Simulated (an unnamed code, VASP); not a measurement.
**One calculation of BaCd3Se4, two programs**

Contents of INCAR:

```
SYSTEM = BaCd3Se4
ALGO = Normal ; EDIFF = 1E-6
EDIFFG = -0.08 ; ENCUT = 600
GGA = PE ; IBRION = 2
ISIF = 3 ; ISMEAR = 0
LASPH = .True. ; LCHARG = .False.
LREAL = .False. ; LWAVE = .False.
NELM = 100 ; NSW = 36
PREC = Accurate ; SIGMA = 0.15
```

File KPOINTS:

```
k-points
0
Gamma
  2 2 2
  0 0 0
```

The input POSCAR:

```
BaCd3Se4
1.0
    3.3589470500      1.9392889800      6.4979102600
   -3.3589470500      1.9392889800      6.4979102600
    0.0000000000     -3.8785779700      6.4979102600
Ba Cd Se
1 3 4
Direct
    0.5000000000      0.5000000000      0.5000000000
    0.5000000000      0.5000000000      0.0000000000
    0.0000000000      0.5000000000      0.5000000000
    0.5000000000      0.0000000000      0.5000000000
    0.9110592000      0.9110592000      0.9110592000
    0.0889408000      0.0889408000      0.0889408000
    0.1966686200      0.1966686200      0.1966686200
    0.8033313800      0.8033313800      0.8033313800
```

Input for the unnamed code:

```yaml
crystal:
  lattice:
    - [3.35894705, 1.93928898, 6.49791026]
    - [-3.35894705, 1.93928898, 6.49791026]
    - [0.0, -3.87857797, 6.49791026]
  atoms:
    - { symbol: Ba, position: [0.5, 0.5, 0.5] }
    - { symbol: Cd, position: [0.5, 0.5, 0.0] }
    - { symbol: Cd, position: [0.0, 0.5, 0.5] }
    - { symbol: Cd, position: [0.5, 0.0, 0.5] }
    - { symbol: Se, position: [0.9110592, 0.9110592, 0.9110592] }
    - { symbol: Se, position: [0.0889408, 0.0889408, 0.0889408] }
    - { symbol: Se, position: [0.19666862, 0.19666862, 0.19666862] }
    - { symbol: Se, position: [0.80333138, 0.80333138, 0.80333138] }
basis:
  ecutwfc: 420
kpoints:
  mp_grid: { grid: [2, 2, 2] }
hamiltonian:
  xc: pbe
scf:
  occupations: { method: gaussian, width: 0.15 }
  lower_state_search: "off"
output:
  forces: true
  stress: true
  eigenvalues: true
relax:
  adjacent_minimum: "off"
  f_tol: 0.08
  max_steps: 16
  cell: { stress_tol: 0.8 }
```

Alike in both runs: task relaxation of cell and atoms; functional PBE; k mesh 2 × 2 × 2; occupations gaussian, width 0.15 eV; no spin polarisation.

|  | VASP | unnamed code |
| --- | --- | --- |
| version | VASP 6.6.1 | unnamed code |
| potentials or method | VASP PAW PBE potentials, release 64 (Ba_sv, Cd, Se) | scalar-relativistic, plane waves, PAW |
| plane-wave cutoff (eV) | 600 | 420 |
| valence electrons in the cell | 70 | 134 |

```csv
,VASP,unnamed code,unnamed code less VASP
"gap on the k mesh at the Fermi level, each at its own relaxed structure (eV)",0.74,0.73,-0.012
relaxed volume (Å³/atom),25.94,25.61,-0.326
relaxed length of the cell vector where the two differ most in proportion (Å),7.533,7.523,-0.0106
```

VASP's potentials hold 70 valence electrons a cell and the unnamed code's 134, so a difference there can come from the potentials and not from the codes.

The k mesh is coarse, so the values compare programs but aren't converged. Neither program's run includes spin-orbit coupling. Noted on VASP's run: the volume moved by over 15 %.

Run times:

- unnamed code: 20 s of wall time on 1 thread of an AMD EPYC 9R45 (Zen 5), started by `dft run input.yaml --threads 1 --pin off --max-ram 2560MiB --backend cpu --events-out ev --progress --plain --runs-dir out`.

Each time is that of a single run on a host shared with other jobs, which can slow it. The unnamed code's time covers its whole relaxation, of 8 steps. The unnamed code was a development build. These times show the scale of the cost.
